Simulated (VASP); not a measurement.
# GaN (F-43m) in VASP: notebook

Runs on GaN. Level: LDA. Tasks: elastic constants.

All numbers are computed with VASP 6.6.1; they aren't measurements. Logs are shortened: lines on timing, memory, paths and dates and some standing lists are left out, and cuts for length are marked.

### 1 The cell of the first run

Symmetry: F-43m, No. 216, cubic system. The conventional cell has a = 4.287 Å, b = 4.287 Å, c = 4.287 Å, α = 90.00°, β = 90.00°, γ = 90.00°. Ga (site symmetry -43m) has 4 N at 1.86 Å within 2.5 Å. N (site symmetry -43m) has 4 Ga at 1.86 Å within 2.5 Å.

### 2 Elastic constants, LDA

Contents of INCAR:

```
SYSTEM = GaN
  PREC = Accurate
  ENCUT = 600
  EDIFF = 1E-8
  ISMEAR = 0
  SIGMA = 0.01
  LREAL = .FALSE.
  LASPH = .TRUE.
  NELM = 60
  ALGO = Normal
  ISIF = 3
  LWAVE = .FALSE.
  LCHARG = .TRUE.
  GGA = CA
  NBANDS = 16
  IBRION = 6
  NFREE = 2
  POTIM = 0.015
  NSW = 1
```

Contents of KPOINTS:

```
regular mesh
0
G
  8 8 8
  0 0 0
```

Contents of POSCAR:

```
GaN
1.0
    0.0000000000      2.1435802699      2.1435802699
    2.1435802699      0.0000000000      2.1435802699
    2.1435802699      2.1435802699      0.0000000000
Ga N
1 1
Direct
    0.0000000000      0.0000000000      0.0000000000
    0.2500000000      0.2500000000      0.2500000000
```

Potentials or basis: VASP PAW LDA potentials, release 64 (Ga_d, N).

Launch:

```bash
> cat potpaw_LDA.64/Ga_d/POTCAR potpaw_LDA.64/N/POTCAR > POTCAR
> mpirun -np 1 vasp_std > vasp.out
```

OUTCAR:

```text
SYSTEM = GaN
   PREC = Accurate
   ENCUT = 600
   EDIFF = 1E-8
   ISMEAR = 0
   LREAL = .FALSE.
   LASPH = .TRUE.
   NELM = 60
   ISIF = 3
   GGA = CA
   IBRION = 6
   NFREE = 2
   POTIM = 0.015
   NSW = 1

 ion  position               nearest neighbor table
   1  0.000  0.000  0.000-   2 1.86   2 1.86   2 1.86   2 1.86
   2  0.250  0.250  0.250-   1 1.86   1 1.86   1 1.86   1 1.86

  LATTYP: Found a face centered cubic cell.
 ALAT       =     4.2871605398

  Lattice vectors:

 A1 = (   0.0000000000,   2.1435802699,   2.1435802699)
 A2 = (   2.1435802699,   0.0000000000,   2.1435802699)
 A3 = (   2.1435802699,   2.1435802699,   0.0000000000)

Analysis of symmetry for initial positions (statically):
=====================================================================
 Subroutine PRICEL returns:
 Original cell was already a primitive cell.

 Routine SETGRP: Setting up the symmetry group for a
 face centered cubic supercell.

 Subroutine GETGRP returns: Found 24 space group operations
 (whereof 24 operations were pure point group operations)
 out of a pool of 48 trial point group operations.

The static configuration has the point symmetry T_d .

Analysis of symmetry for dynamics (positions and initial velocities):
=====================================================================
 Subroutine PRICEL returns:
 Original cell was already a primitive cell.

 Routine SETGRP: Setting up the symmetry group for a
 face centered cubic supercell.

 Subroutine GETGRP returns: Found 24 space group operations
 (whereof 24 operations were pure point group operations)
 out of a pool of 48 trial point group operations.

The dynamic configuration has the point symmetry T_d .

[... 347 lines left out ...]
  band No.  band energies     occupation
      1     -10.3920      2.00000
      2      -6.9797      2.00000
      3      -6.9698      2.00000
      4      -6.9608      2.00000
      5      -6.4684      2.00000
      6      -6.4682      2.00000
[... 433 lines left out ...]
      3      -6.7159      2.00000
      4      -6.5112      2.00000
      5      -6.4209      2.00000
      6      -4.6829      2.00000
[... 8 lines left out ...]
     15      26.9570      0.00000
     16      29.6287      0.00000

 [... further k-points ...]

------------------------ aborting loop because EDIFF is reached ----------------------------------------

  FORCE on cell =-STRESS in cart. coord.  units (eV):
  Direction    XX          YY          ZZ          XY          YZ          ZX
  --------------------------------------------------------------------------------------
  -------------------------------------------------------------------------------------
  Total        3.8782422      3.8861186      3.8861186      0.0000000      0.2594336      0.0000000
  in kB      315.4251086    316.0657104    316.0657104      0.0000000     21.1002463      0.0000000
  external PRESSURE =     315.8521764 kB  Pullay stress =       0.0000000 kB
[... 17 lines left out ...]
  FREE ENERGIE OF THE ION-ELECTRON SYSTEM (eV)
  ---------------------------------------------------
  free  energy   TOTEN  =       -13.7158797262 eV

  energy  without entropy=      -13.7158797262  energy(sigma->0) =      -13.71587973

 INTERNAL STRAIN TENSORS FROM STRAINED CELLS
 ============================================

 INTERNAL STRAIN TENSOR FOR ION    1 for displacements in x,y,z  (eV/Angst):
          X           Y           Z          XY          YZ          ZX
  --------------------------------------------------------------------------------
  x    -0.00000     0.00000     0.00000    -0.00000    17.28895    -0.00000
  y    -0.00000     0.00000     0.00000    -0.00000     0.00000    17.28893
  z    -0.00000     0.00000     0.00000    17.28722    -0.00000     0.00000

 INTERNAL STRAIN TENSORS FROM DISPLACED ATOMS
 ============================================

 INTERNAL STRAIN TENSOR FOR ION    1 for displacements in x,y,z  (eV/Angst):
          X           Y           Z          XY          YZ          ZX
  --------------------------------------------------------------------------------
  x    -0.00000     0.00000     0.00000     0.00000    17.28292     0.00000
  y     0.00000    -0.00000     0.00000     0.00000     0.00000    17.28292
  z     0.00000     0.00000    -0.00000    17.28292     0.00000     0.00000

 INTERNAL STRAIN TENSOR FOR ION    2 for displacements in x,y,z  (eV/Angst):
          X           Y           Z          XY          YZ          ZX
  --------------------------------------------------------------------------------
  x     0.00000    -0.00000    -0.00000     0.00000   -17.28766     0.00000
  y     0.00000    -0.00000     0.00000     0.00000     0.00000   -17.28766
  z    -0.00000    -0.00000     0.00000   -17.28766     0.00000     0.00000

 Eigenvectors and eigenvalues of the dynamical matrix
 ----------------------------------------------------

   1 f  =   19.755884 THz   124.129879 2PiTHz  658.985354 cm-1    81.703734 meV
             X         Y         Z           dx          dy          dz
      0.000000  0.000000  0.000000     0.000000    0.000000   -0.408941
      1.071790  1.071790  1.071790     0.000000    0.000000    0.912561
[... 21 lines left out ...]
   6 f/i=    0.000123 THz     0.000775 2PiTHz    0.004116 cm-1     0.000510 meV
             X         Y         Z           dx          dy          dz
      0.000000  0.000000  0.000000     0.086362   -0.896482    0.147071
      1.071790  1.071790  1.071790     0.038701   -0.401735    0.065906

--------------------------------------------------------------------------------------------------------

 ELASTIC MODULI CONTR FROM IONIC RELAXATION (kBar)
 Direction    XX          YY          ZZ          XY          YZ          ZX
 --------------------------------------------------------------------------------
 XX          -0.0000      0.0000      0.0000     -0.0000      0.0000     -0.0000
 YY           0.0000     -0.0000      0.0000     -0.0000     -0.0000      0.0000
 ZZ           0.0000      0.0000     -0.0000      0.0000     -0.0000     -0.0000
 XY          -0.0000     -0.0000      0.0000  -1305.0687      0.0000      0.0000
 YZ           0.0000     -0.0000     -0.0000      0.0000  -1305.0687      0.0000
 ZX          -0.0000      0.0000     -0.0000      0.0000      0.0000  -1305.0687
 --------------------------------------------------------------------------------

 TOTAL ELASTIC MODULI (kBar)
 Direction    XX          YY          ZZ          XY          YZ          ZX
 --------------------------------------------------------------------------------
 XX        3692.7207   2617.2916   2617.2916     -0.0000      0.0000     -0.0000
 YY        2617.2916   3692.7207   2617.2916     -0.0000     -0.0000      0.0000
 ZZ        2617.2916   2617.2916   3692.7207      0.0000     -0.0000     -0.0000
 XY          -0.0000     -0.0000      0.0000   1674.9573     -0.0000     -0.0000
 YZ           0.0000     -0.0000     -0.0000     -0.0000   1674.9573     -0.0000
 ZX          -0.0000      0.0000     -0.0000     -0.0000     -0.0000   1674.9573
 --------------------------------------------------------------------------------
```

stdout:

```text
POSCAR found type information on POSCAR GaN
 POSCAR found :  2 types and       2 ions
 scaLAPACK will be used
 LDA part: xc-table for (Slater(with rela. corr.)+CA(PZ))
 , standard interpolation
 POSCAR, INCAR and KPOINTS ok, starting setup
 FFT: planning ... GRIDC
 FFT: planning ... GRID_SOFT
 FFT: planning ... GRID
 WAVECAR not read
 entering main loop
 Found     2 degrees of freedom:
 Adding 6 more for cell shape distortion
 Finite differences POTIM= 0.01500 DOF=   8
 bond charge predicted
 Finite differences progress:
 bond charge predicted
 Finite differences progress:
 bond charge predicted
 Finite differences progress:
 bond charge predicted
 Finite differences progress:
 bond charge predicted
 Finite differences progress:
 bond charge predicted
 Finite differences progress:
 bond charge predicted
 Finite differences progress:
 bond charge predicted
 Finite differences progress:
 bond charge predicted
 Finite differences progress:
 bond charge predicted
 Finite differences progress:
 bond charge predicted
 Finite differences progress:
 bond charge predicted
 Finite differences progress:
 bond charge predicted
 Finite differences progress:
 bond charge predicted
 Finite differences progress:
 bond charge predicted
 Finite differences progress:
 bond charge predicted
 Finite differences progress:
```

It took 10 min on 1 thread of AMD EPYC 7R43 (Zen 3), shared host; peak memory 0.19 GiB.

Results:

```
Elastic constants C11, C12, C44                         : 401, 293, 167 GPa
Voigt bulk modulus                                      : 329 GPa
Highest phonon frequency at Γ, LO-TO splitting left out : 659 cm⁻¹
```

Phonon frequencies in cm⁻¹ (negative: imaginary):
```
              q point        frequencies
(0.000, 0.000, 0.000)  0 0 0 659 659 659
```

Elastic tensor in Voigt notation (GPa, in the Cartesian axes of the cell as first typed):
```
401 293 293   0   0   0
293 401 293   0   0   0
293 293 401   0   0   0
  0   0   0 167   0   0
  0   0   0   0 167   0
  0   0   0   0   0 167
```

Clamped-ion elastic tensor (GPa):
```
401 293 293   0   0   0
293 401 293   0   0   0
293 293 401   0   0   0
  0   0   0 298   0   0
  0   0   0   0 298   0
  0   0   0   0   0 298
```

Pressure term: the cell is under a pressure of 31.5 GPa, the mean of the first three numbers on the first "in kB" line of OUTCAR. That line isn't among those quoted here. VASP's IBRION = 6 tables leave the pressure out of the nine constants of the upper-left block (C11, C12, …, C33). This is a convention, and it matters only for a stressed cell: the moduli and the test of stability need the slopes of stress against strain, which include it. So 31.5 GPa was added to those nine, and the others, such as C44, are unchanged. That makes C11 401 GPa in place of 369, and the Voigt bulk modulus 329 GPa in place of 298. The table in the OUTCAR excerpt is as VASP printed it.

Caveat: the cell is under stress, which shifts elastic constants.

### 3 Elastic constants, LDA

Contents of INCAR:

```
SYSTEM = GaN
PREC = Accurate
ENCUT = 600
EDIFF = 1E-8
ISMEAR = 0
SIGMA = 0.01
LREAL = .FALSE.
LASPH = .TRUE.
NELM = 100
ALGO = Normal
ISIF = 3
LWAVE = .FALSE.
LCHARG = .FALSE.
NBANDS = 16
IBRION = 6
NFREE = 2
POTIM = 0.015
NSW = 1
```

KPOINTS is that of step 2.

POSCAR is that of step 2.

Potentials or basis: VASP PAW LDA potentials, release 64 (Ga_d, N).

Launch:

```bash
> cat potpaw_LDA.64/Ga_d/POTCAR potpaw_LDA.64/N/POTCAR > POTCAR
> mpirun -np 1 vasp_std > vasp.out
```

It took 9.6 min on 1 thread of AMD EPYC 7R43 (Zen 3), shared host; peak memory 0.19 GiB.

Results (log left out):

```yaml
Elastic_constants_C11_C12_C44: 401, 293, 167 GPa
Voigt_bulk_modulus: 329 GPa
Highest_phonon_frequency_at_Γ_LO-TO_splitting_left_out: 659 cm⁻¹
```

Phonon frequencies in cm⁻¹ (negative: imaginary):
```tsv
q point	frequencies
(0.000, 0.000, 0.000)	0 0 0 659 659 659
```

Elastic tensor in Voigt notation (GPa, in the Cartesian axes of the cell as first typed):
```
401 293 293   0   0   0
293 401 293   0   0   0
293 293 401   0   0   0
  0   0   0 167   0   0
  0   0   0   0 167   0
  0   0   0   0   0 167
```

Clamped-ion elastic tensor (GPa):
```
401 293 293   0   0   0
293 401 293   0   0   0
293 293 401   0   0   0
  0   0   0 298   0   0
  0   0   0   0 298   0
  0   0   0   0   0 298
```

Pressure term: here the cell is under a pressure of 31.5 GPa, so 31.5 GPa was added to the nine constants of the upper-left block (C11, C12, …, C33). That makes C11 401 GPa in place of 369, and the Voigt bulk modulus 329 GPa in place of 298.

Caveat: the cell is under stress, which shifts elastic constants.
